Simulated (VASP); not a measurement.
# Mg3CdSe4 (R-3m) in VASP: single point with PBE

Aim: the single point of Mg3CdSe4 with PBE.

Program: VASP 6.6.1. These are calculated values, not measurements. Logs are shortened: lines on timing, memory, paths and dates and some standing lists are left out, and cuts for length are marked.

## Step 1: The cell of the first run

It takes space group R-3m (No. 166, trigonal). Conventional cell: a = 3.773 Å, b = 3.773 Å, c = 37.025 Å, α = 90.00°, β = 90.00°, γ = 120.00°. Within 3.5 Å of Mg (site symmetry 3m) lie 6 Se at 2.64 to 2.65 Å. Mg (site symmetry -3m) has 6 Se at 2.65 Å within 3.5 Å. Cd (site symmetry -3m) has 6 Se at 2.74 Å within 3.6 Å. Within 3.5 Å of Se (site symmetry 3m) lie 3 Mg at 2.64 Å and 3 Cd at 2.74 Å. Se (site symmetry 3m) has 6 Mg at 2.65 Å within 3.5 Å.

## Step 2: Single point, PBE (19.02 Å³/atom)

Input file INCAR:

```
SYSTEM = Mg3CdSe4
PREC = Accurate ; ENCUT = 550
EDIFF = 1E-6 ; ISMEAR = 0
SIGMA = 0.02 ; LREAL = .False.
LASPH = .True. ; NELM = 120
ALGO = Normal ; ISIF = 2
LWAVE = .False. ; LCHARG = .True.
GGA = PE ; LVHAR = .True.
NBANDS = 31 ; GGA_COMPAT = .False.
KPAR = 8
```

Input file KPOINTS:

```
Automatic mesh
0
Gamma
  12 12 12
  0 0 0
```

Input file POSCAR:

```
Mg3CdSe4
1.0
    1.8865369091      1.0891925923     12.3418252004
   -1.8865369091      1.0891925923     12.3418252004
    0.0000000000     -2.1783851846     12.3418252004
Mg Cd Se
3 1 4
Direct
    0.2481961450      0.2481961450      0.2481961450
    0.5000000000      0.5000000000      0.5000000000
    0.7518038550      0.7518038550      0.7518038550
    0.0000000000      0.0000000000      0.0000000000
    0.6219158478      0.6219158478      0.6219158478
    0.8740866628      0.8740866628      0.8740866628
    0.1259133372      0.1259133372      0.1259133372
    0.3780841522      0.3780841522      0.3780841522
```

Potentials or basis: VASP PAW PBE potentials, release 64 (Mg, Cd, Se).

The run is started by

```sh
cat potpaw_PBE.64/Mg/POTCAR potpaw_PBE.64/Cd/POTCAR potpaw_PBE.64/Se/POTCAR > POTCAR
mpirun -np 8 vasp_std > vasp.out
```

OUTCAR:

```text
SYSTEM = Mg3CdSe4
   PREC = Accurate
   ENCUT = 550
   EDIFF = 1E-6
   ISMEAR = 0
   LREAL = .False.
   LASPH = .True.
   NELM = 120
   ISIF = 2
   GGA = PE

 ion  position               nearest neighbor table
   1  0.248  0.248  0.248-   5 2.64   5 2.64   5 2.64   6 2.65   6 2.65   6 2.65
   2  0.500  0.500  0.500-   7 2.65   6 2.65   7 2.65   7 2.65   6 2.65   6 2.65
   3  0.752  0.752  0.752-   8 2.64   8 2.64   8 2.64   7 2.65   7 2.65   7 2.65
   4  0.000  0.000  0.000-   5 2.74   8 2.74   5 2.74   5 2.74   8 2.74   8 2.74
   5  0.622  0.622  0.622-   1 2.64   1 2.64   1 2.64   4 2.74   4 2.74   4 2.74
   6  0.874  0.874  0.874-   2 2.65   2 2.65   2 2.65   1 2.65   1 2.65   1 2.65
   7  0.126  0.126  0.126-   2 2.65   2 2.65   2 2.65   3 2.65   3 2.65   3 2.65
   8  0.378  0.378  0.378-   3 2.64   3 2.64   3 2.64   4 2.74   4 2.74   4 2.74

  LATTYP: Found a trigonal (rhomboedric) cell.
 ALAT       =    12.5325979465
 COS(alpha) =     0.9546812009

  Lattice vectors:

 A1 = (   1.8865369091,   1.0891925923,  12.3418252004)
 A2 = (  -1.8865369091,   1.0891925923,  12.3418252004)
 A3 = (   0.0000000000,  -2.1783851846,  12.3418252004)

Analysis of symmetry for initial positions (statically):
=====================================================================
 Subroutine PRICEL returns:
 Original cell was already a primitive cell.

 Routine SETGRP: Setting up the symmetry group for a
 trigonal (rhombohedral) supercell.

 Subroutine GETGRP returns: Found 12 space group operations
 (whereof 12 operations were pure point group operations)
 out of a pool of 12 trial point group operations.

The static configuration has the point symmetry D_3d.

Analysis of symmetry for dynamics (positions and initial velocities):
=====================================================================
 Subroutine PRICEL returns:
 Original cell was already a primitive cell.

 Routine SETGRP: Setting up the symmetry group for a
 trigonal (rhombohedral) supercell.

 Subroutine GETGRP returns: Found 12 space group operations
 (whereof 12 operations were pure point group operations)
 out of a pool of 12 trial point group operations.

The dynamic configuration has the point symmetry D_3d.

 Subroutine INISYM returns: Found 12 space group operations
 (whereof 12 operations are pure point group operations),
 and found     1 'primitive' translations

----------------------------------------------------------------------------------------

                                     Primitive cell

  volume of cell :     152.1600

  direct lattice vectors                    reciprocal lattice vectors
     1.886536909  1.089192592 12.341825200     0.265035896  0.153018546  0.027008431
    -1.886536909  1.089192592 12.341825200    -0.265035896  0.153018546  0.027008431
     0.000000000 -2.178385185 12.341825200     0.000000000 -0.306037092  0.027008431

  length of vectors
    12.532597947 12.532597947 12.532597947     0.307226556  0.307226556  0.307226556

  position of ions in fractional coordinates (direct lattice)
     0.248196145  0.248196145  0.248196145
     0.500000000  0.500000000  0.500000000
     0.751803855  0.751803855  0.751803855
     0.000000000  0.000000000  0.000000000
     0.621915848  0.621915848  0.621915848
     0.874086663  0.874086663  0.874086663
     0.125913337  0.125913337  0.125913337
     0.378084152  0.378084152  0.378084152

  ion indices of the primitive-cell ions
   primitive index   ion index
                 1           1
                 2           2
                 3           3
                 4           4
                 5           5
                 6           6
                 7           7
                 8           8

----------------------------------------------------------------------------------------

 KPOINTS: Automatic mesh

Automatic generation of k-mesh.
 Grid dimensions read from file:
 generate k-points for:   12   12   12

 Generating k-lattice:

  Cartesian coordinates                     Fractional coordinates (reciprocal lattice)
     0.022086325  0.012751545  0.002250703     0.083333333  0.000000000  0.000000000
    -0.022086325  0.012751545  0.002250703     0.000000000  0.083333333  0.000000000
     0.000000000 -0.025503091  0.002250703     0.000000000  0.000000000  0.083333333

  Length of vectors
     0.025602213  0.025602213  0.025602213

  Shift w.r.t. Gamma in fractional coordinates (k-lattice)
     0.000000000  0.000000000  0.000000000

 Subroutine IBZKPT returns following result:
 ===========================================

 Found    189 irreducible k-points:

 Following reciprocal coordinates:
            Coordinates               Weight
  0.000000  0.000000  0.000000      1.000000
  0.083333  0.000000  0.000000      6.000000
  0.166667 -0.000000 -0.000000      6.000000
  0.250000 -0.000000  0.000000      6.000000
  0.333333  0.000000  0.000000      6.000000
  0.416667 -0.000000 -0.000000      6.000000
[... 16 lines left out ...]
  0.500000  0.166667  0.000000     12.000000
 -0.416667  0.166667  0.000000     12.000000
 [... further k-points ...]
   k-points           NKPTS =    189   k-points in BZ     NKDIM =    189   number of bands    NBANDS=     31
   number of dos      NEDOS =    301   number of ions     NIONS =      8
   total plane-waves  NPLWV = 884736
   dimension x,y,z NGX =    96 NGY =   96 NGZ =   96
   dimension x,y,z NGXF=   192 NGYF=  192 NGZF=  192
   ions per type =               3   1   4
   NGX,Y,Z   is equivalent  to a cutoff of  12.73, 12.73, 12.73 a.u.
   NGXF,Y,Z  is equivalent  to a cutoff of  25.47, 25.47, 25.47 a.u.
 SYSTEM =  Mg3CdSe4
   PREC   = accura    normal or accurate (medium, high low for compatibility)
   ISTART =      0    job   : 0-new  1-cont  2-samecut
   ICHARG =      2    charge: 1-file 2-atom 10-const
   ISPIN  =      1    spin polarized calculation?
   LNONCOLLINEAR =      F non collinear calculations
   LSORBIT =      F    spin-orbit coupling
   LASPH  =      T    aspherical Exc in radial PAW
   ENCUT  =  550.0 eV  40.42 Ry    6.36 a.u.  23.97 23.97 23.97*2*pi/ulx,y,z
   NELM   =    120;   NELMIN=  2; NELMDL= -5     # of ELM steps
   EDIFF  = 0.1E-05   stopping-criterion for ELM
   LREAL  =      F    real-space projection
   EDIFFG = 0.1E-04   stopping-criterion for IOM
   NSW    =      0    number of steps for IOM
   IBRION =     -1    ionic relax: 0-MD 1-quasi-New 2-CG
   NFREE  =      0    steps in history (QN), initial steepest desc. (CG)
   ISIF   =      2    stress and relaxation
   ISYM   =      2    0-nonsym 1-usesym 2-fastsym
   POTIM  = 0.5000    time-step for ionic-motion
   TEBEG  =    0.0;   TEEND  =   0.0 temperature during run
   PSTRESS=    0.0 pullay stress
   NELECT =      42.0000    total number of electrons
   NUPDOWN=      -1.0000    fix difference up-down
   EMIN   =  10.00;   EMAX   =-10.00  energy-range for DOS
   EFERMI =   0.00;   METHOD = LEGACY
   ISMEAR =     0;   SIGMA  =   0.02  broadening in eV -4-tet -1-fermi 0-gaus
   EFERMI_NEDOS =   21; number of points for ismear=-14 and -15
   IALGO  =     38    algorithm
   IMIX   =      4    mixing-type and parameters
     AMIX     =   0.40;   BMIX     =  1.00
     AMIX_MAG =   1.60;   BMIX_MAG =  1.00
  volume/ion in A,a.u.               =      19.02       128.35
  Fermi-wavevector in a.u.,A,eV,Ry     =   1.065919  2.014296 15.458725  1.136184
  Thomas-Fermi vector in A             =   2.201487
   LORBIT       =      0    0 simple, 1 ext, 2 COOP (PROOUT), +10 PAW based schemes
   GGA     = PE    functional components
   LHFCALC =     F    Hartree Fock is set to
   AEXX    =    0.0000 exact exchange contribution
   IVDW    =     0    specifies the selected vdW correction
   LEPSILON=     F    determine dielectric tensor
   LRPA    =     F    only Hartree local field effects (RPA)
 non-spin polarized calculation
 Gauss-broadening in eV      SIGMA  =   0.02
  energy-cutoff  :      550.00
  volume of cell :      152.16
 maximum number of plane-waves:      4482
   NGX = 47   NGY = 47   NGZ = 47

 number of electron      41.9999996 magnetization

 Free energy of the ion-electron system (eV)
  ---------------------------------------------------
  ext. energy  EPLUGINS =         0.00000000
  ---------------------------------------------------
  free energy    TOTEN  =       -26.99502166 eV

  energy without entropy =      -26.99502166  energy(sigma->0) =      -26.99502166

 E-fermi :   4.1023     XC(G=0): -10.0882

 val. band max:        3.9673949106   @ k =   0.5000   0.5000   0.5000
 cond. band min:       5.0750925242   @ k =   0.5000   0.5000   0.0000
 fundamental gap:      1.1076976137
 Fermi energy:         4.1023082989

 k-point     1 :       0.0000    0.0000    0.0000
  band No.  band energies     occupation
      1      -9.6544      2.00000
      2      -9.1109      2.00000
      3      -9.0587      2.00000
      4      -8.3103      2.00000
      5      -4.2530      2.00000
      6      -4.2530      2.00000
[... 23 lines left out ...]
     30      11.0544      0.00000
     31      11.0547      0.00000

 k-point     2 :       0.0833    0.0000    0.0000
  band No.  band energies     occupation
      1      -9.5928      2.00000
      2      -9.0765      2.00000
      3      -8.9957      2.00000
      4      -8.2860      2.00000
      5      -4.2501      2.00000
      6      -4.2402      2.00000
[... 23 lines left out ...]
     30      10.8002      0.00000
     31      10.9403      0.00000

 k-point     3 :       0.1667   -0.0000   -0.0000
  band No.  band energies     occupation
      1      -9.4142      2.00000
      2      -8.9637      2.00000
      3      -8.8325      2.00000
      4      -8.2195      2.00000
      5      -4.2427      2.00000
      6      -4.2113      2.00000
[... 703 lines left out ...]
     30      10.6187      0.00000
     31      11.6460      0.00000

 k-point    24 :      -0.4167    0.1667    0.0000
  band No.  band energies     occupation
      1      -8.3319      2.00000
      2      -8.2266      2.00000
      3      -8.1309      2.00000
      4      -7.9761      2.00000
      5      -4.1798      2.00000
      6      -4.1632      2.00000
[... 23 lines left out ...]
     30      10.8222      0.00000
     31      11.4059      0.00000

 [... further k-points ...]
[... 5 lines left out ...]
  --------------------------------------------------------------------------------------
  -------------------------------------------------------------------------------------
  Total        9.7288205      9.7288205      9.7442084      0.0000000      0.0000000      0.0000000
  in kB      102.4401362    102.4401362    102.6021641      0.0000000      0.0000000      0.0000000
  external PRESSURE =     102.4941455 kB  Pullay stress =       0.0000000 kB

 VOLUME and BASIS-vectors are now :
 -----------------------------------------------------------------------------
  energy-cutoff  :      550.00
  volume of cell :      152.16
      direct lattice vectors                 reciprocal lattice vectors
     1.886536909  1.089192592 12.341825200     0.265035896  0.153018546  0.027008431
    -1.886536909  1.089192592 12.341825200    -0.265035896  0.153018546  0.027008431
     0.000000000 -2.178385185 12.341825200     0.000000000 -0.306037092  0.027008431

 POSITION                                       TOTAL-FORCE (eV/Angst)
 -----------------------------------------------------------------------------------
      0.00000      0.00000      9.18958         0.000000     -0.000000      0.000298
      0.00000      0.00000     18.51274         0.000000     -0.000000      0.000000
      0.00000      0.00000     27.83590         0.000000     -0.000000     -0.000298
      0.00000      0.00000      0.00000         0.000000     -0.000000      0.000000
      0.00000      0.00000     23.02673         0.000000      0.000000     -0.057358
      0.00000      0.00000     32.36347         0.000000     -0.000000     -0.000929
      0.00000      0.00000      4.66200         0.000000     -0.000000      0.000929
      0.00000      0.00000     13.99875         0.000000     -0.000000      0.057358
 -----------------------------------------------------------------------------------
    total drift:                                0.000000     -0.000000      0.000000

  FREE ENERGIE OF THE ION-ELECTRON SYSTEM (eV)
  ---------------------------------------------------
  free  energy   TOTEN  =       -26.9950216568 eV

  energy  without entropy=      -26.9950216568  energy(sigma->0) =      -26.99502166
```

It took 29 min on 8 MPI ranks of AMD EPYC 7R13 (Zen 3), shared host; peak memory 2.2 GiB.

What came out:

```yaml
Free_energy: -26.9950 eV
Pressure: 10.2 GPa
Largest_force: 0.057 eV/Å
Band_gap_on_the_k_mesh: 1.11 eV (least direct gap 1.61 eV)
```

Forces in eV/Å, atoms in the order of the input:
```
Mg   0.000  0.000  0.000
Mg   0.000  0.000  0.000
Mg   0.000  0.000  0.000
Cd   0.000  0.000  0.000
Se   0.000  0.000 -0.057
Se   0.000  0.000 -0.001
Se   0.000  0.000  0.001
Se   0.000  0.000  0.057
```

Caveat: the cell stands under pressure.
